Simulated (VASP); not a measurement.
Here is a VASP 6.6.1 calculation.

INCAR

```
SYSTEM = SnO2
ALGO = Normal
EDIFF = 1E-6
ENCUT = 520
GGA = PS
ISIF = 2
ISMEAR = 0
LASPH = .True.
LCHARG = .False.
LREAL = .False.
LWAVE = .False.
NBANDS = 35
NELM = 80
PREC = Accurate
SIGMA = 0.02
```

File KPOINTS:

```
k-points
0
Gamma
  6 6 8
  0 0 0
```

POSCAR

```
SnO2
1.0
    4.9830199151      0.0000000000      0.0000000000
    0.0000000000      4.9830199151      0.0000000000
    0.0000000000      0.0000000000      3.1275209543
Sn O
2 4
Direct
    0.5000000000      0.5000000000      0.5000000000
    0.0000000000      0.0000000000      0.0000000000
    0.1921562272      0.8078437728      0.5000000000
    0.8078437728      0.1921562272      0.5000000000
    0.3078437728      0.3078437728      0.0000000000
    0.6921562272      0.6921562272      0.0000000000
```

Potentials or basis: VASP PAW PBE potentials, release 64 (Sn_d, O).

The run is started by

```console
$ cat potpaw_PBE.64/Sn_d/POTCAR potpaw_PBE.64/O/POTCAR > POTCAR
$ mpirun -np 1 vasp_std > vasp.out
```

**Question.** What does it give for the largest force?

**Answer.** 0.036 eV/Å.

**Question.** Predict the band gap on the k mesh.

**Answer.** 0.61 eV.

**Question.** Estimate the pressure.

**Answer.** -6.5 GPa.

Forces on the atoms (eV/Å):
```
Sn   0.000  0.000  0.000
Sn   0.000  0.000  0.000
O    0.026 -0.026  0.000
O   -0.026  0.026  0.000
O   -0.026 -0.026  0.000
O    0.026  0.026  0.000
```

Caveat: the stress differs along the axes, from -10 to 1 GPa; semilocal functionals underestimate gaps, and a narrow one can read as zero; the PAW data sets were made with another functional, which shifts forces and pressure a little; spin-orbit coupling is left out, which moves the levels of the heavy elements.

Run time: the PBEsol single point behind this (6 atoms in its input) needed 63 s of wall time on one MPI rank of AMD EPYC 9R45 (Zen 5). The host was shared, so the time is rough.
